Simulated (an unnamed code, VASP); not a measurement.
# C in VASP and in the unnamed code

Contents of INCAR:

```
ALGO = Normal ; EDIFF = 1E-7
EDIFFG = -0.01 ; ENCUT = 600
GGA = CA ; IBRION = 2
ISIF = 3 ; ISMEAR = -1
LASPH = T ; LCHARG = F
LREAL = F ; LWAVE = F
NELM = 100 ; NSW = 80
PREC = Accurate ; SIGMA = 0.1
```

The input KPOINTS:

```
k-points
0
Gamma
  11 11 15
```

Contents of POSCAR:

```
C
1.0
    3.3438265309      0.0000000000      0.0000000000
   -1.6719132655      2.8958387216      0.0000000000
    0.0000000000      0.0000000000      2.0497656634
C
3
Direct
    0.0000000000      0.0000000000      0.0000000000
    0.3333333333      0.6666666667      0.5000000000
    0.6666666667      0.3333333333      0.5000000000
```

Input for the unnamed code:

```yaml
crystal:
  lattice:
    - [3.3438265309, 0.0, 0.0]
    - [-1.6719132655, 2.8958387216, 0.0]
    - [0.0, 0.0, 2.0497656634]
  atoms:
    - { symbol: C, position: [0.0, 0.0, 0.0] }
    - { symbol: C, position: [0.3333333333, 0.6666666667, 0.5] }
    - { symbol: C, position: [0.6666666667, 0.3333333333, 0.5] }
hamiltonian:
  xc: lda
  pseudopotentials:
    kind: paw
    paw:
      C: "pseudopotentials/C.paw"
basis:
  ecutwfc: 420
  fft_grid_basis: typed
kpoints:
  mp_grid: { grid: [11, 11, 15], shift: [0, 0, 0] }
magnetization:
  spin_polarized: false
scf:
  occupations: { method: fermi_dirac, width: 0.1 }
relax:
  max_steps: 60
  f_tol: 0.01
  cell: {}
```

Alike in both runs: task relaxation of cell and atoms; functional LDA; k mesh 11 × 11 × 15; occupations fermi-dirac, width 0.1 eV; no spin polarisation.

```csv
,VASP,unnamed code
version,VASP 6.6.1,unnamed code
potentials or method,"VASP PAW LDA potentials, release 64 (C), cutoff 600 eV","plane waves (420 eV) with PAW, scalar-relativistic"
valence electrons in the cell,12,12
```

```tsv
	VASP	unnamed code	unnamed code less VASP
relaxed volume (Å³/atom)	8.75	11.95	+3.201
relaxed cell length with the largest relative difference (Å)	4.875	5.695	+0.8205
```

The unnamed code warns that its potentials were made for another functional, while VASP's fit it. LDA's correlation is that of Perdew and Zunger in VASP and of Perdew and Wang (1992) in the unnamed code. One of these differences is far larger than is usual between the two programs; its cause wasn't traced.

Noted on VASP's run: the volume moved by over 15 %.

Cost of the runs:

|  | VASP | unnamed code |
| --- | --- | --- |
| wall time | not given | 34 s |
| run on | 1 core | 2 threads |
| processor | Intel Xeon Platinum 8488C (Sapphire Rapids) | Arm Neoverse V1 |
| launch command | `mpirun -np 1 vasp_std > vasp.out` | not recorded |

Each run was timed once on a host shared with other jobs, which can slow it. The unnamed code's time covers its whole relaxation, of 34 steps. The unnamed code was a development build. These times show the scale of the cost.
